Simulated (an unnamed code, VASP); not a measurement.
**CeHf3O8: VASP beside the unnamed code**

The input INCAR:

```
PREC = Accurate
ENCUT = 600
EDIFF = 1E-6
ISMEAR = 0
SIGMA = 0.1
LREAL = F
LASPH = T
NELM = 80
ALGO = Normal
ISIF = 3
LWAVE = F
LCHARG = F
GGA = PE
IBRION = 2
NSW = 90
EDIFFG = -0.04
```

The input KPOINTS:

```
regular mesh
0
Gamma
  4 4 2
```

The input POSCAR:

```
CeHf3O8
1.0
    3.8551595400      0.0000000000      0.0000000000
    0.0000000000      3.8551595400      0.0000000000
    0.0000000000      0.0000000000     10.9040378000
Ce Hf O
1 3 8
Direct
    0.5000000000      0.5000000000      0.0000000000
    0.0000000000      0.0000000000      0.7500000000
    0.0000000000      0.0000000000      0.2500000000
    0.5000000000      0.5000000000      0.5000000000
    0.5000000000      0.0000000000      0.8750000000
    0.0000000000      0.5000000000      0.1250000000
    0.5000000000      0.0000000000      0.3750000000
    0.0000000000      0.5000000000      0.6250000000
    0.5000000000      0.0000000000      0.1250000000
    0.0000000000      0.5000000000      0.3750000000
    0.5000000000      0.0000000000      0.6250000000
    0.0000000000      0.5000000000      0.8750000000
```

Input for the unnamed code:

```yaml
crystal:
  lattice:
    - [3.85515954, 0.0, 0.0]
    - [0.0, 3.85515954, 0.0]
    - [0.0, 0.0, 10.9040378]
  atoms:
    - { symbol: Ce, position: [0.5, 0.5, 0.0] }
    - { symbol: Hf, position: [0.0, 0.0, 0.75] }
    - { symbol: Hf, position: [0.0, 0.0, 0.25] }
    - { symbol: Hf, position: [0.5, 0.5, 0.5] }
    - { symbol: O, position: [0.5, 0.0, 0.875] }
    - { symbol: O, position: [0.0, 0.5, 0.125] }
    - { symbol: O, position: [0.5, 0.0, 0.375] }
    - { symbol: O, position: [0.0, 0.5, 0.625] }
    - { symbol: O, position: [0.5, 0.0, 0.125] }
    - { symbol: O, position: [0.0, 0.5, 0.375] }
    - { symbol: O, position: [0.5, 0.0, 0.625] }
    - { symbol: O, position: [0.0, 0.5, 0.875] }
basis:
  ecutwfc: 420
kpoints:
  mp_grid: { grid: [4, 4, 2] }
hamiltonian:
  xc: pbe
scf:
  occupations: { method: gaussian, width: 0.1 }
  lower_state_search: "off"
output:
  forces: true
  stress: true
  eigenvalues: true
relax:
  adjacent_minimum: "off"
  f_tol: 0.04
  max_steps: 70
  cell: { stress_tol: 0.4 }
```

Alike in both runs: task relaxation of cell and atoms; functional PBE; k mesh 4 × 4 × 2; occupations gaussian, width 0.1 eV; no spin polarisation.

|  | VASP | unnamed code |
| --- | --- | --- |
| version | VASP 6.6.1 | unnamed code |
| potentials or method | VASP PAW PBE potentials, release 64 (Ce, Hf_pv, O) | scalar-relativistic, plane waves, PAW |
| plane-wave cutoff (eV) | 600 | 420 |
| valence electrons in the cell | 90 | 138 |

VASP gave:

```
gap on the k mesh at the Fermi level, each at its own relaxed structure (eV)  : 1.77
relaxed volume (Å³/atom)                                                      : 11.51
relaxed length of the cell vector where the two differ most in proportion (Å) : 3.646
```

**Question.** What did the unnamed code give for the same quantities?

**Answer.** gap on the k mesh at the Fermi level, each at its own relaxed structure (eV): 1.75; relaxed volume (Å³/atom): 11.65; relaxed length of the cell vector where the two differ most in proportion (Å): 3.662.

VASP's potentials hold 90 valence electrons a cell and the unnamed code's 138, so a difference there can come from the potentials and not from the codes.

Spin-orbit coupling is off throughout.

How long it took:

|  | VASP | unnamed code |
| --- | --- | --- |
| wall time | not given | 94 s |
| run on | 1 core | 1 thread |
| processor | Intel Xeon Platinum 8488C (Sapphire Rapids) | Arm Neoverse V2 |
| launch command | `mpirun -np 1 vasp_std > vasp.out` | `dft run input.yaml --threads 1 --pin off --max-ram 2560MiB --backend cpu --events-out ev --progress --plain --runs-dir out` |

Each time is that of a single run on a shared host, so it is rough. The unnamed code's time covers its whole relaxation, of 7 steps. The unnamed code was a development build. These times show the scale of the cost.
